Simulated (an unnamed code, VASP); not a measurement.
**Fe2Co3 in VASP and in the unnamed code**

```
CELL_PARAMETERS angstrom
2.48054 0.00000 0.00000
-1.24027 2.14821 0.00000
0.00000 0.00000 20.27744
ATOMIC_POSITIONS crystal
Fe 0.33333 0.66667 0.04892
Fe 0.33333 0.66667 0.45108
Fe 0.66667 0.33333 0.95108
Fe 0.66667 0.33333 0.54892
Co 0.33333 0.66667 0.64997
Co 0.33333 0.66667 0.85003
Co 0.33333 0.66667 0.25000
Co 0.66667 0.33333 0.75000
Co 0.66667 0.33333 0.14997
Co 0.66667 0.33333 0.35003
```

Alike in both runs: functional PBE; k mesh 6 × 6 × 1; occupations gaussian, width 0.1 eV; collinear spin.

The unnamed code relaxed the structure, and its values are those at the end. VASP's run is a single point on that final structure, the one shown.

|  | VASP | unnamed code |
| --- | --- | --- |
| version | VASP 6.6.1 | unnamed code |
| potentials or method | VASP PAW PBE potentials, release 64 (Fe, Co) | scalar-relativistic, plane waves, PAW |
| plane-wave cutoff (eV) | 520 | 420 |
| valence electrons in the cell | 86 | 166 |

|  | VASP | unnamed code | unnamed code less VASP |
| --- | --- | --- | --- |
| gap on the k mesh at the Fermi level (eV) | none | none | - |
| pressure (GPa) | -0.3 | 0.1 | +0.38 |
| rms of the force components (eV/Å) | 0.016 | 0.003 | -0.0130 |
| net moment per atom (μB) | 0.00 | 0.00 | 0.000 |
| size of the moment on the site where the two differ most (μB) | 1.65 | 1.71 | +0.061 |

Site moments also hang on the region over which each program counts them. A gap of «none» marks a metal or a gap that the smearing closes. The functional is the same, so the differences come from potentials, cutoffs and numerics. VASP's potentials hold 86 valence electrons a cell and the unnamed code's 166, so a difference there can come from the potentials and not from the codes. The unnamed code's warnings: seeded moment not kept.

The k mesh is coarse, so the values compare programs but aren't converged.

Cost of the runs:

|  | VASP | unnamed code |
| --- | --- | --- |
| wall time | not given | 153 s |
| run on | 1 core | 1 thread |
| processor | Intel Xeon 6975P-C (Granite Rapids) | Intel Xeon Platinum 8488C (Sapphire Rapids) |
| launch command | `mpirun -np 1 vasp_std > vasp.out` | `dft run input.yaml --threads 1 --pin off --max-ram 2560MiB --backend cpu --events-out ev --progress --plain --runs-dir out` |

Each time is that of a single run on a shared host, so it is rough. The unnamed code's time covers its whole relaxation, of 6 steps. The unnamed code was a development build.
